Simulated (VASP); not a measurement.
# Si3O2 (P321) in VASP: single point with PBE

Aim: the single point of Si3O2 with PBE.

Everything below comes from runs of VASP 6.6.1. Logs are shortened: lines on timing, memory, paths and dates and some standing lists are left out, and cuts for length are marked.

## Step 1: The cell of the first run

It takes space group P321 (No. 150, trigonal). Conventional cell: a = 4.355 Å, b = 4.355 Å, c = 5.097 Å, α = 90.00°, β = 90.00°, γ = 120.00°. Si (site symmetry 2) has 2 O at 1.91 Å and 4 Si at 2.39 Å within 2.5 Å. Within 2.5 Å of O (site symmetry 3) lie 3 Si at 1.91 Å.

The cell was built from a structure type or drawn by symmetry, and may not be a known phase.

## Step 2: Single point, PBE

INCAR reads:

```
SYSTEM = Si3O2
PREC = Accurate
ENCUT = 910
EDIFF = 1E-6
ISMEAR = 0
SIGMA = 0.1
LREAL = .False.
LASPH = .True.
NELM = 120
ALGO = Normal
ISIF = 2
LWAVE = .False.
LCHARG = .False.
GGA = PE
NBANDS = 20
GGA_COMPAT = .False.
```

KPOINTS reads:

```
regular mesh
0
Gamma
  12 12 8
  0 0 0
```

POSCAR reads:

```
Si3O2
1.0
    4.3547068497      0.0000000000      0.0000000000
   -2.1773534249      3.7712867579      0.0000000000
    0.0000000000      0.0000000000      5.0965987271
Si O
3 2
Direct
    0.3707002202      0.3707002202      0.0000000000
    0.6292997798      0.0000000000      0.0000000000
    0.0000000000      0.6292997798      0.0000000000
    0.3333333333      0.6666666667      0.2600597304
    0.6666666667      0.3333333333      0.7399402696
```

Potentials or basis: VASP PAW PBE potentials, release 64 (Si, O_h).

Run with:

```bash
$ cat potpaw_PBE.64/Si/POTCAR potpaw_PBE.64/O_h/POTCAR > POTCAR
$ mpirun -np 1 vasp_std > vasp.out
```

OUTCAR:

```text
SYSTEM = Si3O2
   PREC = Accurate
   ENCUT = 910
   EDIFF = 1E-6
   ISMEAR = 0
   LREAL = .False.
   LASPH = .True.
   NELM = 120
   ISIF = 2
   GGA = PE

 ion  position               nearest neighbor table
   1  0.371  0.371  0.000-   5 1.91   4 1.91   3 2.39   3 2.39   2 2.39   2 2.39   2 2.80   3 2.80

   2  0.629  0.000  0.000-   5 1.91   4 1.91   3 2.39   3 2.39   1 2.39   1 2.39   1 2.80   3 2.80

   3  0.000  0.629  0.000-   4 1.91   5 1.91   2 2.39   1 2.39   2 2.39   1 2.39   1 2.80   2 2.80

   4  0.333  0.667  0.260-   3 1.91   2 1.91   1 1.91
   5  0.667  0.333  0.740-   2 1.91   3 1.91   1 1.91

  LATTYP: Found a hexagonal cell.
 ALAT       =     4.3547068497
 C/A-ratio  =     1.1703655155

  Lattice vectors:

 A1 = (   4.3547068497,   0.0000000000,   0.0000000000)
 A2 = (  -2.1773534249,   3.7712867579,   0.0000000000)
 A3 = (   0.0000000000,   0.0000000000,   5.0965987271)

Analysis of symmetry for initial positions (statically):
=====================================================================
 Subroutine PRICEL returns:
 Original cell was already a primitive cell.

 Routine SETGRP: Setting up the symmetry group for a
 hexagonal supercell.

 Subroutine GETGRP returns: Found  6 space group operations
 (whereof  6 operations were pure point group operations)
 out of a pool of 24 trial point group operations.

The static configuration has the point symmetry D_3 .

Analysis of symmetry for dynamics (positions and initial velocities):
=====================================================================
 Subroutine PRICEL returns:
 Original cell was already a primitive cell.

 Routine SETGRP: Setting up the symmetry group for a
 hexagonal supercell.

 Subroutine GETGRP returns: Found  6 space group operations
 (whereof  6 operations were pure point group operations)
 out of a pool of 24 trial point group operations.

The dynamic configuration has the point symmetry D_3 .

 Subroutine INISYM returns: Found  6 space group operations
 (whereof  6 operations are pure point group operations),
 and found     1 'primitive' translations

----------------------------------------------------------------------------------------

                                     Primitive cell

  volume of cell :      83.7007

  direct lattice vectors                    reciprocal lattice vectors
     4.354706850  0.000000000  0.000000000     0.229636583  0.132580743  0.000000000
    -2.177353425  3.771286758  0.000000000     0.000000000  0.265161486  0.000000000
     0.000000000  0.000000000  5.096598727     0.000000000  0.000000000  0.196209287

  length of vectors
     4.354706850  4.354706850  5.096598727     0.265161486  0.265161486  0.196209287

  position of ions in fractional coordinates (direct lattice)
     0.370700220  0.370700220  0.000000000
     0.629299780  0.000000000  0.000000000
     0.000000000  0.629299780  0.000000000
     0.333333333  0.666666667  0.260059730
     0.666666667  0.333333333  0.739940270

  ion indices of the primitive-cell ions
   primitive index   ion index
                 1           1
                 2           2
                 3           3
                 4           4
                 5           5

----------------------------------------------------------------------------------------

 KPOINTS: regular mesh

Automatic generation of k-mesh.
 Grid dimensions read from file:
 generate k-points for:   12   12    8

 Generating k-lattice:

  Cartesian coordinates                     Fractional coordinates (reciprocal lattice)
     0.019136382  0.011048395  0.000000000     0.083333333  0.000000000  0.000000000
     0.000000000  0.022096790  0.000000000     0.000000000  0.083333333  0.000000000
     0.000000000  0.000000000  0.024526161     0.000000000  0.000000000  0.125000000

  Length of vectors
     0.022096790  0.022096790  0.024526161

  Shift w.r.t. Gamma in fractional coordinates (k-lattice)
     0.000000000  0.000000000  0.000000000

 Subroutine IBZKPT returns following result:
 ===========================================

 Found    131 irreducible k-points:

 Following reciprocal coordinates:
            Coordinates               Weight
  0.000000  0.000000  0.000000      1.000000
  0.083333 -0.000000  0.000000      6.000000
  0.166667 -0.000000  0.000000      6.000000
  0.250000 -0.000000  0.000000      6.000000
  0.333333  0.000000  0.000000      6.000000
  0.416667 -0.000000  0.000000      6.000000
[... 16 lines left out ...]
  0.166667 -0.000000  0.125000      6.000000
  0.000000  0.166667  0.125000      6.000000
 [... further k-points ...]
   k-points           NKPTS =    131   k-points in BZ     NKDIM =    131   number of bands    NBANDS=     20
   number of dos      NEDOS =    301   number of ions     NIONS =      5
   total plane-waves  NPLWV = 115200
   dimension x,y,z NGX =    48 NGY =   48 NGZ =   50
   dimension x,y,z NGXF=    96 NGYF=   96 NGZF=  100
   ions per type =               3   2
   NGX,Y,Z   is equivalent  to a cutoff of  18.32, 18.32, 16.31 a.u.
   NGXF,Y,Z  is equivalent  to a cutoff of  36.65, 36.65, 32.62 a.u.
 SYSTEM =  Si3O2
   PREC   = accura    normal or accurate (medium, high low for compatibility)
   ISTART =      0    job   : 0-new  1-cont  2-samecut
   ICHARG =      2    charge: 1-file 2-atom 10-const
   ISPIN  =      1    spin polarized calculation?
   LNONCOLLINEAR =      F non collinear calculations
   LSORBIT =      F    spin-orbit coupling
   LASPH  =      T    aspherical Exc in radial PAW
   ENCUT  =  910.0 eV  66.88 Ry    8.18 a.u.  10.71 10.71 12.54*2*pi/ulx,y,z
   NELM   =    120;   NELMIN=  2; NELMDL= -5     # of ELM steps
   EDIFF  = 0.1E-05   stopping-criterion for ELM
   LREAL  =      F    real-space projection
   EDIFFG = 0.1E-04   stopping-criterion for IOM
   NSW    =      0    number of steps for IOM
   IBRION =     -1    ionic relax: 0-MD 1-quasi-New 2-CG
   NFREE  =      0    steps in history (QN), initial steepest desc. (CG)
   ISIF   =      2    stress and relaxation
   ISYM   =      2    0-nonsym 1-usesym 2-fastsym
   POTIM  = 0.5000    time-step for ionic-motion
   TEBEG  =    0.0;   TEEND  =   0.0 temperature during run
   PSTRESS=    0.0 pullay stress
   NELECT =      24.0000    total number of electrons
   NUPDOWN=      -1.0000    fix difference up-down
   EMIN   =  10.00;   EMAX   =-10.00  energy-range for DOS
   EFERMI =   0.00;   METHOD = LEGACY
   ISMEAR =     0;   SIGMA  =   0.10  broadening in eV -4-tet -1-fermi 0-gaus
   EFERMI_NEDOS =   21; number of points for ismear=-14 and -15
   IALGO  =     38    algorithm
   IMIX   =      4    mixing-type and parameters
     AMIX     =   0.40;   BMIX     =  1.00
     AMIX_MAG =   1.60;   BMIX_MAG =  1.00
  volume/ion in A,a.u.               =      16.74       112.97
  Fermi-wavevector in a.u.,A,eV,Ry     =   1.079532  2.040020 15.856091  1.165390
  Thomas-Fermi vector in A             =   2.215500
   LORBIT       =      0    0 simple, 1 ext, 2 COOP (PROOUT), +10 PAW based schemes
   GGA     = PE    functional components
   LHFCALC =     F    Hartree Fock is set to
   AEXX    =    0.0000 exact exchange contribution
   IVDW    =     0    specifies the selected vdW correction
   LEPSILON=     F    determine dielectric tensor
   LRPA    =     F    only Hartree local field effects (RPA)
 non-spin polarized calculation
 Gauss-broadening in eV      SIGMA  =   0.10
  energy-cutoff  :      910.00
  volume of cell :       83.70
 maximum number of plane-waves:      5269
 NGX is ok and might be reduce to    48
   NGX = 21   NGY = 21   NGZ = 25

 number of electron      23.9999998 magnetization

 Free energy of the ion-electron system (eV)
  ---------------------------------------------------
  ext. energy  EPLUGINS =         0.00000000
  ---------------------------------------------------
  free energy    TOTEN  =       -27.54052099 eV

  energy without entropy =      -27.53887661  energy(sigma->0) =      -27.53969880

 E-fermi :   4.4389     XC(G=0):  -8.7965

 val. band max:        4.4382440348   @ k =   0.3333   0.3333   0.5000
 cond. band min:       4.4397677122   @ k =   0.3333   0.3333   0.1250
 fundamental gap:      0.0015236774
 Fermi energy:         4.4389040794

 k-point     1 :       0.0000    0.0000    0.0000
  band No.  band energies     occupation
      1     -16.0178      2.00000
      2     -15.2454      2.00000
      3      -6.1852      2.00000
      4      -2.3375      2.00000
      5      -2.3375      2.00000
      6      -1.8531      2.00000
[... 12 lines left out ...]
     19      11.3431      0.00000
     20      14.1438      0.00000

 k-point     2 :       0.0833   -0.0000    0.0000
  band No.  band energies     occupation
      1     -16.0016      2.00000
      2     -15.2526      2.00000
      3      -6.1697      2.00000
      4      -2.6940      2.00000
      5      -2.4473      2.00000
      6      -1.6859      2.00000
[... 12 lines left out ...]
     19      11.3335      0.00000
     20      14.0264      0.00000

 k-point     3 :       0.1667   -0.0000    0.0000
  band No.  band energies     occupation
      1     -15.9550      2.00000
      2     -15.2742      2.00000
      3      -6.1205      2.00000
      4      -3.2808      2.00000
      5      -2.6824      2.00000
      6      -1.7355      2.00000
[... 12 lines left out ...]
     19      11.3191      0.00000
     20      13.5593      0.00000

 k-point     4 :       0.2500   -0.0000    0.0000
  band No.  band energies     occupation
      1     -15.8844      2.00000
      2     -15.3102      2.00000
      3      -6.0309      2.00000
      4      -3.8856      2.00000
      5      -2.9277      2.00000
      6      -1.8642      2.00000
[... 429 lines left out ...]
 k-point    23 :       0.1667   -0.0000    0.1250
  band No.  band energies     occupation
      1     -15.9480      2.00000
      2     -15.2811      2.00000
      3      -6.1255      2.00000
      4      -3.3257      2.00000
      5      -2.6732      2.00000
      6      -1.6560      2.00000
[... 12 lines left out ...]
     19      11.3408      0.00000
     20      13.4795      0.00000

 k-point    24 :       0.0000    0.1667    0.1250
  band No.  band energies     occupation
      1     -15.9480      2.00000
      2     -15.2811      2.00000
      3      -6.1296      2.00000
      4      -3.2763      2.00000
      5      -2.6697      2.00000
      6      -1.8382      2.00000
[... 12 lines left out ...]
     19      11.2911      0.00000
     20      13.5507      0.00000

 [... further k-points ...]

------------------------ aborting loop because EDIFF is reached ----------------------------------------

  FORCE on cell =-STRESS in cart. coord.  units (eV):
  Direction    XX          YY          ZZ          XY          YZ          ZX
  --------------------------------------------------------------------------------------
  -------------------------------------------------------------------------------------
  Total       -0.1003434     -0.1003434     -0.0097251      0.0000000     -0.0000000     -0.0000000
  in kB       -1.9207475     -1.9207475     -0.1861559      0.0000000     -0.0000000     -0.0000000
  external PRESSURE =      -1.3425503 kB  Pullay stress =       0.0000000 kB

 VOLUME and BASIS-vectors are now :
 -----------------------------------------------------------------------------
  energy-cutoff  :      910.00
  volume of cell :       83.70
      direct lattice vectors                 reciprocal lattice vectors
     4.354706850  0.000000000  0.000000000     0.229636583  0.132580743  0.000000000
    -2.177353425  3.771286758  0.000000000     0.000000000  0.265161486  0.000000000
     0.000000000  0.000000000  5.096598727     0.000000000  0.000000000  0.196209287

 POSITION                                       TOTAL-FORCE (eV/Angst)
 -----------------------------------------------------------------------------------
      0.80715      1.39802      0.00000         0.000263      0.000455      0.000000
      2.74042      0.00000      0.00000        -0.000526      0.000000      0.000000
     -1.37021      2.37327      0.00000         0.000263     -0.000455      0.000000
     -0.00000      2.51419      1.32542         0.000000     -0.000000      0.030929
      2.17735      1.25710      3.77118         0.000000      0.000000     -0.030929
 -----------------------------------------------------------------------------------
    total drift:                                0.000000      0.000000     -0.000000

  FREE ENERGIE OF THE ION-ELECTRON SYSTEM (eV)
  ---------------------------------------------------
  free  energy   TOTEN  =       -27.5405209946 eV

  energy  without entropy=      -27.5388766139  energy(sigma->0) =      -27.53969880
```

It took 4.3 min on 1 thread of Intel Xeon 6975P-C (Granite Rapids), shared host; peak memory 0.59 GiB.

What came out:

```yaml
Free_energy: -27.5405 eV
Pressure: -0.1 GPa
Largest_force: 0.031 eV/Å
Band_gap_on_the_k_mesh: zero (bands 12 and 13 overlap by 0.05 eV)
```

Forces in eV/Å, atoms in the order of the input:
```
Si   0.000  0.000  0.000
Si  -0.001  0.000  0.000
Si   0.000  0.000  0.000
O    0.000  0.000  0.031
O    0.000  0.000 -0.031
```

Caveat: the cutoff is under 1.25 times the usual one of these potentials, so pressure, stress and relaxed cells hold a basis-set (Pulay) error.
